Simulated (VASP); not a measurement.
# MoS2 in VASP: relaxation of the atoms with PBE

Aim: the relaxation of the atoms of MoS2 with PBE.

Everything below comes from runs of VASP 6.6.1. Logs are shortened: lines on timing, memory, paths and dates and some standing lists are left out, and cuts for length are marked.

### 1 The cell of the first run

The cell holds a slab with vacuum, 12 atoms: a = 3.185 Å, b = 3.185 Å, c = 40.337 Å, α = 90.00°, β = 90.00°, γ = 120.00°.

### 2 Relaxation of the atoms, PBE

Contents of INCAR:

```
PREC = Accurate ; ENCUT = 520
EDIFF = 1E-6 ; ISMEAR = 0
SIGMA = 0.05 ; LREAL = False
LASPH = True ; NELM = 80
ALGO = Normal ; ISIF = 2
LWAVE = False ; LCHARG = False
LDIPOL = True ; IDIPOL = 3
DIPOL = 0.5 0.5 0.500 ; GGA = PE
IBRION = 2 ; NSW = 80
EDIFFG = -0.02 ; KPAR = 4
```

Contents of KPOINTS:

```
regular mesh
0
Gamma
  9 9 1
```

Contents of POSCAR:

```
MoS2
1.0
    3.1850687705      0.0000000000      0.0000000000
   -1.5925343852      2.7583504681      0.0000000000
    0.0000000000      0.0000000000     40.3370642994
S Mo
8 4
Direct
    0.6666666667      0.3333333333      0.1859332138
    0.6666666667      0.3333333333      0.2634070918
    0.3333333333      0.6666666667      0.3694864453
    0.3333333333      0.6666666667      0.4469603233
    0.6666666667      0.3333333333      0.5530396767
    0.6666666667      0.3333333333      0.6305135547
    0.3333333333      0.6666666667      0.7365929082
    0.3333333333      0.6666666667      0.8140667862
    0.3333333333      0.6666666667      0.2246701528
    0.6666666667      0.3333333333      0.4082233843
    0.3333333333      0.6666666667      0.5917766157
    0.6666666667      0.3333333333      0.7753298472
```

Potentials or basis: VASP PAW PBE potentials, release 64 (S, Mo_sv).

Launch:

```bash
$ cat potpaw_PBE.64/S/POTCAR potpaw_PBE.64/Mo_sv/POTCAR > POTCAR
$ mpirun -np 4 vasp_std > vasp.out
```

OUTCAR:

```text
PREC = Accurate
   ENCUT = 520
   EDIFF = 1E-6
   ISMEAR = 0
   LREAL = False
   LASPH = True
   NELM = 80
   ISIF = 2
   GGA = PE
   IBRION = 2
   NSW = 80
   EDIFFG = -0.02

 ion  position               nearest neighbor table
   1  0.667  0.333  0.186-   9 2.41   9 2.41   9 2.41
   2  0.667  0.333  0.263-   9 2.41   9 2.41   9 2.41
   3  0.333  0.667  0.369-  10 2.41  10 2.41  10 2.41
   4  0.333  0.667  0.447-  10 2.41  10 2.41  10 2.41
   5  0.667  0.333  0.553-  11 2.41  11 2.41  11 2.41
   6  0.667  0.333  0.631-  11 2.41  11 2.41  11 2.41
   7  0.333  0.667  0.737-  12 2.41  12 2.41  12 2.41
   8  0.333  0.667  0.814-  12 2.41  12 2.41  12 2.41
   9  0.333  0.667  0.225-   2 2.41   1 2.41   2 2.41   1 2.41   2 2.41   1 2.41
  10  0.667  0.333  0.408-   4 2.41   3 2.41   4 2.41   3 2.41   4 2.41   3 2.41
  11  0.333  0.667  0.592-   5 2.41   6 2.41   5 2.41   6 2.41   5 2.41   6 2.41
  12  0.667  0.333  0.775-   7 2.41   8 2.41   7 2.41   8 2.41   7 2.41   8 2.41

  LATTYP: Found a hexagonal cell.
 ALAT       =     3.1850687705
 C/A-ratio  =    12.6644249170

  Lattice vectors:

 A1 = (   3.1850687705,   0.0000000000,   0.0000000000)
 A2 = (  -1.5925343852,   2.7583504681,   0.0000000000)
 A3 = (   0.0000000000,   0.0000000000,  40.3370642994)

Analysis of symmetry for initial positions (statically):
=====================================================================
 Subroutine PRICEL returns:
 Original cell was already a primitive cell.

 Routine SETGRP: Setting up the symmetry group for a
 hexagonal supercell.

 Subroutine GETGRP returns: Found 12 space group operations
 (whereof 12 operations were pure point group operations)
 out of a pool of 24 trial point group operations.

The static configuration has the point symmetry D_3d.

Analysis of symmetry for dynamics (positions and initial velocities):
=====================================================================
 Subroutine PRICEL returns:
 Original cell was already a primitive cell.

 Routine SETGRP: Setting up the symmetry group for a
 hexagonal supercell.

 Subroutine GETGRP returns: Found 12 space group operations
 (whereof 12 operations were pure point group operations)
 out of a pool of 24 trial point group operations.

The dynamic configuration has the point symmetry D_3d.

 Subroutine INISYM returns: Found 12 space group operations
 (whereof 12 operations are pure point group operations),
 and found     1 'primitive' translations

----------------------------------------------------------------------------------------

                                     Primitive cell

  volume of cell :     354.3827

  direct lattice vectors                    reciprocal lattice vectors
     3.185068771  0.000000000  0.000000000     0.313964963  0.181267756  0.000000000
    -1.592534385  2.758350468  0.000000000     0.000000000  0.362535512  0.000000000
     0.000000000  0.000000000 40.337064299     0.000000000  0.000000000  0.024791095

  length of vectors
     3.185068771  3.185068771 40.337064299     0.362535512  0.362535512  0.024791095

  position of ions in fractional coordinates (direct lattice)
     0.666666667  0.333333333  0.185933214
     0.666666667  0.333333333  0.263407092
     0.333333333  0.666666667  0.369486445
     0.333333333  0.666666667  0.446960323
     0.666666667  0.333333333  0.553039677
     0.666666667  0.333333333  0.630513555
     0.333333333  0.666666667  0.736592908
     0.333333333  0.666666667  0.814066786
     0.333333333  0.666666667  0.224670153
     0.666666667  0.333333333  0.408223384
     0.333333333  0.666666667  0.591776616
     0.666666667  0.333333333  0.775329847

  ion indices of the primitive-cell ions
   primitive index   ion index
                 1           1
                 2           2
                 3           3
                 4           4
                 5           5
                 6           6
                 7           7
                 8           8
                 9           9
                10          10
                11          11
                12          12

----------------------------------------------------------------------------------------

 KPOINTS: regular mesh

Automatic generation of k-mesh.
 Grid dimensions read from file:
 generate k-points for:    9    9    1

 Generating k-lattice:

  Cartesian coordinates                     Fractional coordinates (reciprocal lattice)
     0.034884996  0.020140862  0.000000000     0.111111111  0.000000000  0.000000000
     0.000000000  0.040281724  0.000000000     0.000000000  0.111111111  0.000000000
     0.000000000  0.000000000  0.024791095     0.000000000  0.000000000  1.000000000

  Length of vectors
     0.040281724  0.040281724  0.024791095

  Shift w.r.t. Gamma in fractional coordinates (k-lattice)
     0.000000000  0.000000000  0.000000000

 Subroutine IBZKPT returns following result:
 ===========================================

 Found     12 irreducible k-points:

 Following reciprocal coordinates:
            Coordinates               Weight
  0.000000  0.000000  0.000000      1.000000
  0.111111  0.000000  0.000000      6.000000
  0.222222 -0.000000  0.000000      6.000000
  0.333333  0.000000  0.000000      6.000000
  0.444444 -0.000000  0.000000      6.000000
  0.111111  0.111111  0.000000      6.000000
  0.222222  0.111111  0.000000     12.000000
  0.333333  0.111111  0.000000     12.000000
  0.444444  0.111111  0.000000      6.000000
  0.222222  0.222222  0.000000      6.000000
  0.333333  0.222222  0.000000     12.000000
  0.333333  0.333333  0.000000      2.000000
   k-points           NKPTS =     12   k-points in BZ     NKDIM =     12   number of bands    NBANDS=     62
   number of dos      NEDOS =    301   number of ions     NIONS =     12
   total plane-waves  NPLWV = 172800
   dimension x,y,z NGX =    24 NGY =   24 NGZ =  300
   dimension x,y,z NGXF=    48 NGYF=   48 NGZF=  600
   ions per type =               8   4
   NGX,Y,Z   is equivalent  to a cutoff of  12.53, 12.53, 12.36 a.u.
   NGXF,Y,Z  is equivalent  to a cutoff of  25.05, 25.05, 24.73 a.u.
 SYSTEM =  unknown system
   PREC   = accura    normal or accurate (medium, high low for compatibility)
   ISTART =      0    job   : 0-new  1-cont  2-samecut
   ICHARG =      2    charge: 1-file 2-atom 10-const
   ISPIN  =      1    spin polarized calculation?
   LNONCOLLINEAR =      F non collinear calculations
   LSORBIT =      F    spin-orbit coupling
   LASPH  =      T    aspherical Exc in radial PAW
   ENCUT  =  520.0 eV  38.22 Ry    6.18 a.u.   5.92  5.92 75.00*2*pi/ulx,y,z
   NELM   =     80;   NELMIN=  2; NELMDL= -5     # of ELM steps
   EDIFF  = 0.1E-05   stopping-criterion for ELM
   LREAL  =      F    real-space projection
   EDIFFG = -.2E-01   stopping-criterion for IOM
   NSW    =     80    number of steps for IOM
   IBRION =      2    ionic relax: 0-MD 1-quasi-New 2-CG
   NFREE  =      1    steps in history (QN), initial steepest desc. (CG)
   ISIF   =      2    stress and relaxation
   ISYM   =      2    0-nonsym 1-usesym 2-fastsym
   POTIM  = 0.5000    time-step for ionic-motion
   TEBEG  =    0.0;   TEEND  =   0.0 temperature during run
   PSTRESS=    0.0 pullay stress
   NELECT =     104.0000    total number of electrons
   NUPDOWN=      -1.0000    fix difference up-down
   EMIN   =  10.00;   EMAX   =-10.00  energy-range for DOS
   EFERMI =   0.00;   METHOD = LEGACY
   ISMEAR =     0;   SIGMA  =   0.05  broadening in eV -4-tet -1-fermi 0-gaus
   EFERMI_NEDOS =   21; number of points for ismear=-14 and -15
   IALGO  =     38    algorithm
   IMIX   =      4    mixing-type and parameters
     AMIX     =   0.40;   BMIX     =  1.00
     AMIX_MAG =   1.60;   BMIX_MAG =  1.00
  volume/ion in A,a.u.               =      29.53       199.29
  Fermi-wavevector in a.u.,A,eV,Ry     =   1.087915  2.055862 16.103308  1.183560
  Thomas-Fermi vector in A             =   2.224085
   LORBIT       =      0    0 simple, 1 ext, 2 COOP (PROOUT), +10 PAW based schemes
   GGA     = PE    functional components
   LHFCALC =     F    Hartree Fock is set to
   AEXX    =    0.0000 exact exchange contribution
   IVDW    =     0    specifies the selected vdW correction
   LEPSILON=     F    determine dielectric tensor
   LRPA    =     F    only Hartree local field effects (RPA)
 conjugate gradient relaxation of ions
 non-spin polarized calculation
 Gauss-broadening in eV      SIGMA  =   0.05
  energy-cutoff  :      520.00
  volume of cell :      354.38
 maximum number of plane-waves:      9604
 NGX is ok and might be reduce to    24

 dipolmoment           0.000000      0.000000     -0.000000 electrons x Angstroem

 number of electron     103.9999998 magnetization

 dipolmoment           0.000000      0.000000      0.000000 electrons x Angstroem

 Free energy of the ion-electron system (eV)
  ---------------------------------------------------
  ext. energy  EPLUGINS =         0.00000000
  ---------------------------------------------------
  free energy    TOTEN  =       -87.42531885 eV

  energy without entropy =      -87.42531885  energy(sigma->0) =      -87.42531885

 E-fermi :   2.2431     XC(G=0):  -7.0951

 val. band max:        1.9641997736   @ k =   0.0000   0.0000   0.0000
 cond. band min:       3.4552466872   @ k =   0.3333   0.3333   0.0000
 fundamental gap:      1.4910469136
 Fermi energy:         2.2431294055

 k-point     1 :       0.0000    0.0000    0.0000
  band No.  band energies     occupation
      1     -59.0777      2.00000
      2     -59.0777      2.00000
      3     -59.0776      2.00000
      4     -59.0776      2.00000
      5     -33.2154      2.00000
      6     -33.2154      2.00000
[... 769 lines left out ...]
     61       5.3261      0.00000
     62       5.3276      0.00000

------------------------ aborting loop because EDIFF is reached ----------------------------------------

 vacuum level on the upper side and lower side of the slab       (xc-potential included)        -0.169        -0.169

  FORCE on cell =-STRESS in cart. coord.  units (eV):
  Direction    XX          YY          ZZ          XY          YZ          ZX
  --------------------------------------------------------------------------------------
  -------------------------------------------------------------------------------------
  Total       -0.1539944     -0.1539944     -0.2162660     -0.0000000      0.0000000      0.0000000
  in kB       -0.6962145     -0.6962145     -0.9777466     -0.0000000      0.0000000      0.0000000
  external PRESSURE =      -0.7900585 kB  Pullay stress =       0.0000000 kB

 VOLUME and BASIS-vectors are now :
 -----------------------------------------------------------------------------
  energy-cutoff  :      520.00
  volume of cell :      354.38
      direct lattice vectors                 reciprocal lattice vectors
     3.185068771  0.000000000  0.000000000     0.313964963  0.181267756  0.000000000
    -1.592534385  2.758350468  0.000000000     0.000000000  0.362535512  0.000000000
     0.000000000  0.000000000 40.337064299     0.000000000  0.000000000  0.024791095

 POSITION                                       TOTAL-FORCE (eV/Angst)
 -----------------------------------------------------------------------------------
      1.59253      0.91945      7.50000        -0.000000     -0.000000      0.010795
      1.59253      0.91945     10.62507         0.000000     -0.000000     -0.009707
     -0.00000      1.83890     14.90400         0.000000     -0.000000      0.009734
     -0.00000      1.83890     18.02907         0.000000      0.000000     -0.009656
      1.59253      0.91945     22.30800        -0.000000     -0.000000      0.009656
      1.59253      0.91945     25.43307         0.000000      0.000000     -0.009734
     -0.00000      1.83890     29.71200        -0.000000      0.000000      0.009707
     -0.00000      1.83890     32.83706         0.000000      0.000000     -0.010795
     -0.00000      1.83890      9.06253        -0.000000      0.000000     -0.001366
      1.59253      0.91945     16.46653        -0.000000      0.000000      0.000077
     -0.00000      1.83890     23.87053        -0.000000      0.000000     -0.000077
      1.59253      0.91945     31.27453        -0.000000     -0.000000      0.001366
 -----------------------------------------------------------------------------------
    total drift:                               -0.000000      0.000000      0.000000

  FREE ENERGIE OF THE ION-ELECTRON SYSTEM (eV)
  ---------------------------------------------------
  free  energy   TOTEN  =       -87.4253188489 eV

  energy  without entropy=      -87.4253188489  energy(sigma->0) =      -87.42531885

 reached required accuracy - stopping structural energy minimisation

 vacuum level on the upper side and lower side of the slab         7.575         7.575
```

Wall time 97 s (4 MPI ranks of Intel Xeon 6975P-C (Granite Rapids), shared host); peak memory 0.56 GiB.

What came out:

| Quantity | Value |
| --- | --- |
| Free energy | -87.4253 eV |
| Largest force after relaxing | 0.011 eV/Å |
| Band gap on the k mesh | 1.49 eV (least direct gap 1.67 eV) |

Forces in eV/Å, atoms in the order of the input:
```
S    0.000  0.000  0.011
S    0.000  0.000 -0.010
S    0.000  0.000  0.010
S    0.000  0.000 -0.010
S    0.000  0.000  0.010
S    0.000  0.000 -0.010
S    0.000  0.000  0.010
S    0.000  0.000 -0.011
Mo   0.000  0.000 -0.001
Mo   0.000  0.000  0.000
Mo   0.000  0.000  0.000
Mo   0.000  0.000  0.001
```

Final structure:
```yaml
crystal:
  lattice:
    - [3.18507, 0.00000, 0.00000]
    - [-1.59253, 2.75835, 0.00000]
    - [0.00000, 0.00000, 40.33706]
  atoms:
    - { symbol: S, position: [0.66667, 0.33333, 0.18593] }
    - { symbol: S, position: [0.66667, 0.33333, 0.26341] }
    - { symbol: S, position: [0.33333, 0.66667, 0.36949] }
    - { symbol: S, position: [0.33333, 0.66667, 0.44696] }
    - { symbol: S, position: [0.66667, 0.33333, 0.55304] }
    - { symbol: S, position: [0.66667, 0.33333, 0.63051] }
    - { symbol: S, position: [0.33333, 0.66667, 0.73659] }
    - { symbol: S, position: [0.33333, 0.66667, 0.81407] }
    - { symbol: Mo, position: [0.33333, 0.66667, 0.22467] }
    - { symbol: Mo, position: [0.66667, 0.33333, 0.40822] }
    - { symbol: Mo, position: [0.33333, 0.66667, 0.59178] }
    - { symbol: Mo, position: [0.66667, 0.33333, 0.77533] }
```

Levels at points of the mesh, in eV from the valence-band top:
| k point | band 50 | band 51 | band 52 | band 53 | band 54 | band 55 |
| --- | --- | --- | --- | --- | --- | --- |
| (0.00, 0.00, 0.00) | -0.21 | -0.09 | 0.00 | 2.58 | 2.58 | 2.58 |

Caveat: the relaxation stopped at its first step, so nothing moved.
